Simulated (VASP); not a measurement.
# TaGa2 (Fm-3m) in VASP: single point with LDA

Aim: the single point of TaGa2 with LDA.

All numbers are computed with VASP 6.6.1; they aren't measurements. Logs are shortened: lines on timing, memory, paths and dates and some standing lists are left out, and cuts for length are marked.

## Step 1: The cell of the first run

It takes space group Fm-3m (No. 225, cubic). Conventional cell: a = 5.929 Å, b = 5.929 Å, c = 5.929 Å, α = 90.00°, β = 90.00°, γ = 90.00°. Ta (site symmetry m-3m) has 8 Ga at 2.57 Å within 3.4 Å. Ga (site symmetry -43m) has 4 Ta at 2.57 Å and 6 Ga at 2.96 Å within 3.4 Å.

## Step 2: Single point, LDA

The input, POSCAR:

```
TaGa2
1.0
    0.0000000000      2.9645570000      2.9645570000
    2.9645570000      0.0000000000      2.9645570000
    2.9645570000      2.9645570000      0.0000000000
Ta Ga
1 2
Direct
    0.0000000000      0.0000000000      0.0000000000
    0.2500000000      0.2500000000      0.2500000000
    0.7500000000      0.7500000000      0.7500000000
```

The input, INCAR.step1:

```
  ALGO = Normal
  EDIFF = 1E-6
  ENCUT = 400
  GGA = CA
  GGA_COMPAT = F
  ISIF = 2
  ISMEAR = -1
  LASPH = T
  LCHARG = T
  LMAXMIX = 4
  LORBIT = 11
  LREAL = F
  LWAVE = F
  NBANDS = 26
  NEDOS = 2001
  NELM = 120
  PREC = Accurate
  SIGMA = 0.0351
```

The input, KPOINTS.step1:

```
k-points
0
Gamma
  10 10 10
```

The input, INCAR.step2:

```
  ALGO = Normal
  EDIFF = 1E-6
  ENCUT = 400
  GGA = CA
  GGA_COMPAT = F
  ICHARG = 11
  ISIF = 2
  ISMEAR = -5
  LASPH = T
  LCHARG = F
  LMAXMIX = 4
  LORBIT = 11
  LREAL = F
  LWAVE = F
  NBANDS = 26
  NEDOS = 1001
  NELM = 120
  PREC = Accurate
  SIGMA = 0.0351
```

The input, KPOINTS.step2:

```
k-points
0
Gamma
  15 15 15
```

Potentials or basis: VASP PAW LDA potentials, release 64 (Ta_pv, Ga_d).

Command:

```bash
> cat potpaw_LDA.64/Ta_pv/POTCAR potpaw_LDA.64/Ga_d/POTCAR > POTCAR
> cp INCAR.step1 INCAR
> cp KPOINTS.step1 KPOINTS
> mpirun -np 1 vasp_std > vasp.out
> cp INCAR.step2 INCAR
> cp KPOINTS.step2 KPOINTS
> mpirun -np 1 vasp_std > vasp.out
```

OUTCAR:

```text
EDIFF = 1E-6
   ENCUT = 400
   GGA = CA
   ICHARG = 11
   ISIF = 2
   ISMEAR = -5
   LASPH = T
   LORBIT = 11
   LREAL = F
   NELM = 120
   PREC = Accurate

 ion  position               nearest neighbor table
   1  0.000  0.000  0.000-   2 2.57   3 2.57   3 2.57   3 2.57   3 2.57   2 2.57   2 2.57   2 2.57

   2  0.250  0.250  0.250-   1 2.57   1 2.57   1 2.57   1 2.57
   3  0.750  0.750  0.750-   1 2.57   1 2.57   1 2.57   1 2.57

  LATTYP: Found a face centered cubic cell.
 ALAT       =     5.9291140000

  Lattice vectors:

 A1 = (   0.0000000000,   2.9645570000,   2.9645570000)
 A2 = (   2.9645570000,   0.0000000000,   2.9645570000)
 A3 = (   2.9645570000,   2.9645570000,   0.0000000000)

Analysis of symmetry for initial positions (statically):
=====================================================================
 Subroutine PRICEL returns:
 Original cell was already a primitive cell.

 Routine SETGRP: Setting up the symmetry group for a
 face centered cubic supercell.

 Subroutine GETGRP returns: Found 48 space group operations
 (whereof 48 operations were pure point group operations)
 out of a pool of 48 trial point group operations.

The static configuration has the point symmetry O_h .

Analysis of symmetry for dynamics (positions and initial velocities):
=====================================================================
 Subroutine PRICEL returns:
 Original cell was already a primitive cell.

 Routine SETGRP: Setting up the symmetry group for a
 face centered cubic supercell.

 Subroutine GETGRP returns: Found 48 space group operations
 (whereof 48 operations were pure point group operations)
 out of a pool of 48 trial point group operations.

The dynamic configuration has the point symmetry O_h .

 Subroutine INISYM returns: Found 48 space group operations
 (whereof 48 operations are pure point group operations),
 and found     1 'primitive' translations

----------------------------------------------------------------------------------------

                                     Primitive cell

  volume of cell :      52.1086

  direct lattice vectors                    reciprocal lattice vectors
     0.000000000  2.964557000  2.964557000    -0.168659263  0.168659263  0.168659263
     2.964557000  0.000000000  2.964557000     0.168659263 -0.168659263  0.168659263
     2.964557000  2.964557000  0.000000000     0.168659263  0.168659263 -0.168659263

  length of vectors
     4.192516716  4.192516716  4.192516716     0.292126413  0.292126413  0.292126413

  position of ions in fractional coordinates (direct lattice)
[... 91 lines left out ...]
   POTIM  = 0.5000    time-step for ionic-motion
   TEBEG  =    0.0;   TEEND  =   0.0 temperature during run
   PSTRESS=    0.0 pullay stress
   NELECT =      37.0000    total number of electrons
   NUPDOWN=      -1.0000    fix difference up-down
   EMIN   =  10.00;   EMAX   =-10.00  energy-range for DOS
   EFERMI =   0.00;   METHOD = LEGACY
   ISMEAR =    -5;   SIGMA  =   0.04  broadening in eV -4-tet -1-fermi 0-gaus
   EFERMI_NEDOS =   21; number of points for ismear=-14 and -15
   IALGO  =     38    algorithm
   IMIX   =      4    mixing-type and parameters
     AMIX     =   0.40;   BMIX     =  1.00
     AMIX_MAG =   1.60;   BMIX_MAG =  1.00
  volume/ion in A,a.u.               =      17.37       117.22
  Fermi-wavevector in a.u.,A,eV,Ry     =   1.460514  2.759970 29.022587  2.133100
  Thomas-Fermi vector in A             =   2.576954
   LORBIT       =     11    0 simple, 1 ext, 2 COOP (PROOUT), +10 PAW based schemes
   GGA     = CA    functional components
   LHFCALC =     F    Hartree Fock is set to
   AEXX    =    0.0000 exact exchange contribution
   IVDW    =     0    specifies the selected vdW correction
   LEPSILON=     F    determine dielectric tensor
   LRPA    =     F    only Hartree local field effects (RPA)
 non-spin polarized calculation
 Fermi weights with tetrahedron method with Bloechl corrections
  energy-cutoff  :      400.00
  volume of cell :       52.11
 maximum number of plane-waves:       962

 number of electron      36.9999979 magnetization

 Free energy of the ion-electron system (eV)
  ---------------------------------------------------
  ext. energy  EPLUGINS =         0.00000000
  ---------------------------------------------------
  free energy    TOTEN  =       -18.55213435 eV

  energy without entropy =      -18.55213435  energy(sigma->0) =      -18.55213435

 E-fermi :   5.9791     XC(G=0): -11.9983

 val. band max:        5.9884754931   @ k =  -0.4000   0.2000   0.0667
 cond. band min:       5.9399231355   @ k =  -0.4000   0.0667   0.0000
 fundamental gap:     -0.0485523576
 Fermi energy:         5.9790576842

 k-point     1 :       0.0000    0.0000    0.0000
  band No.  band energies     occupation
      1     -28.5104      2.00000
      2     -28.5104      2.00000
      3     -28.5104      2.00000
      4      -9.1516      2.00000
      5      -9.1516      2.00000
      6      -9.0188      2.00000
[... 685 lines left out ...]
     25      12.5495      0.00000
     26      12.7281      0.00000

 [... further k-points ...]

------------------------ aborting loop because EDIFF is reached ----------------------------------------

  FORCE on cell =-STRESS in cart. coord.  units (eV):
  Direction    XX          YY          ZZ          XY          YZ          ZX
  --------------------------------------------------------------------------------------
  -------------------------------------------------------------------------------------
  Total        3.4061459      3.4061459      3.4061459     -0.0000000      0.0000000     -0.0000000
  in kB      104.7283883    104.7283883    104.7283883     -0.0000000      0.0000000     -0.0000000
  external PRESSURE =     104.7283883 kB  Pullay stress =       0.0000000 kB

 VOLUME and BASIS-vectors are now :
 -----------------------------------------------------------------------------
  energy-cutoff  :      400.00
  volume of cell :       52.11
      direct lattice vectors                 reciprocal lattice vectors
     0.000000000  2.964557000  2.964557000    -0.168659263  0.168659263  0.168659263
     2.964557000  0.000000000  2.964557000     0.168659263 -0.168659263  0.168659263
     2.964557000  2.964557000  0.000000000     0.168659263  0.168659263 -0.168659263

 POSITION                                       TOTAL-FORCE (eV/Angst)
 -----------------------------------------------------------------------------------
      0.00000      0.00000      0.00000        -0.000000      0.000000     -0.000000
      1.48228      1.48228      1.48228         0.000000     -0.000000     -0.000000
      4.44684      4.44684      4.44684         0.000000      0.000000      0.000000
 -----------------------------------------------------------------------------------
    total drift:                                0.000000      0.000000      0.000000

  FREE ENERGIE OF THE ION-ELECTRON SYSTEM (eV)
  ---------------------------------------------------
  free  energy   TOTEN  =       -18.5521343470 eV

  energy  without entropy=      -18.5521343470  energy(sigma->0) =      -18.55213435

 total charge

# of ion       s       p       d       tot
------------------------------------------
    1        0.372   6.128   2.568   9.068
    2        0.971   0.925   9.991  11.887
    3        0.971   0.925   9.991  11.887
--------------------------------------------------
tot          2.314   7.978  22.549  32.841
```

OSZICAR.step1:

```text
N       E                     dE             d eps       ncg     rms          rms(c)
DAV:   1     0.234377552034E+03    0.23438E+03   -0.16055E+04  2656   0.207E+03
DAV:   2     0.149325839045E+01   -0.23288E+03   -0.22709E+03  2684   0.418E+02
DAV:   3    -0.186823455085E+02   -0.20176E+02   -0.19923E+02  2914   0.112E+02
DAV:   4    -0.191488404467E+02   -0.46649E+00   -0.45879E+00  2932   0.178E+01
DAV:   5    -0.191584246939E+02   -0.95842E-02   -0.95785E-02  3128   0.250E+00    0.140E+01
DAV:   6    -0.186323536491E+02    0.52607E+00   -0.14219E+00  2874   0.715E+00    0.611E+00
DAV:   7    -0.185712502294E+02    0.61103E-01   -0.11124E-01  3340   0.367E+00    0.243E+00
DAV:   8    -0.185590812252E+02    0.12169E-01   -0.10255E-02  3038   0.684E-01    0.138E-01
DAV:   9    -0.185588213000E+02    0.25993E-03   -0.15740E-03  2916   0.531E-01    0.510E-02
DAV:  10    -0.185588361856E+02   -0.14886E-04   -0.91054E-05  2916   0.824E-02    0.256E-02
DAV:  11    -0.185588333468E+02    0.28389E-05   -0.14972E-05  3100   0.320E-02    0.312E-03
DAV:  12    -0.185588333675E+02   -0.20739E-07   -0.72280E-07  1582   0.807E-03
   1 F= -.18558833E+02 E0= -.18555297E+02  d E =-.707351E-02
```

Wall time 86 s (1 thread of Intel Xeon (Emerald Rapids), shared host); peak memory 0.21 GiB.

What came out:

* Valence electrons inside the program's atomic spheres: Ta 9.07; Ga 11.89

Caveat: spin-orbit coupling is left out, which moves the levels of the heavy elements.
